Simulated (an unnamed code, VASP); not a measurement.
# One calculation of Li2V, two programs

```
Li V
1.0
    -1.81325    1.81325    2.97392
     1.81325   -1.81325    2.97392
     1.81325    1.81325   -2.97392
Li V
2 1
Direct
  0.59300 0.59300 0.00000
  0.40700 0.40700 0.00000
  0.00000 0.00000 0.00000
```

Alike in both runs: task relaxation of cell and atoms; functional PBE; k mesh 6 × 6 × 6; occupations gaussian, width 0.1 eV; collinear spin.

|  | VASP | unnamed code |
| --- | --- | --- |
| version | VASP 6.6.1 | unnamed code |
| potentials or method | VASP PAW PBE potentials, release 64 (Li_sv, V_sv) | scalar-relativistic, plane waves, PAW |
| plane-wave cutoff (eV) | 600 | 420 |
| valence electrons in the cell | 19 | 19 |

|  | VASP | unnamed code | unnamed code less VASP |
| --- | --- | --- | --- |
| gap on the k mesh at the Fermi level, each at its own relaxed structure (eV) | none | none | - |
| net moment per atom (μB) | 1.25 | 0.13 | -1.119 |
| size of the moment on the site where the two differ most (μB) | 2.86 | 0.29 | -2.575 |
| relaxed volume (Å³/atom) | 16.10 | 15.01 | -1.083 |
| relaxed length of the cell vector where the two differ most in proportion (Å) | 4.821 | 7.611 | +2.7903 |

The net moments are unlike, so the other rows may belong to different states. Site moments also hang on the region over which each program counts them. A gap of «none» marks a metal or a gap that the smearing closes. The unnamed code's warnings: cell relax basis refresh.

The k mesh is coarse, so the values compare programs but aren't converged. Noted on VASP's run: the cutoff is under 1.25 times that of the potentials, so the pressure is a little rough; the volume moved by over 15 %.

Time and hardware:

|  | VASP | unnamed code |
| --- | --- | --- |
| wall time | not given | 158 s |
| run on | 1 core | 1 thread |
| processor | Intel Xeon 6975P-C (Granite Rapids) | Arm Neoverse V2 |
| launch command | `mpirun -np 1 vasp_std > vasp.out` | `dft run input.yaml --threads 1 --pin off --max-ram 2560MiB --backend cpu --events-out ev --progress --plain --runs-dir out` |

Each run was timed once on a shared host, so it is rough. The unnamed code's time covers its whole relaxation, of 42 steps. The unnamed code was a development build.
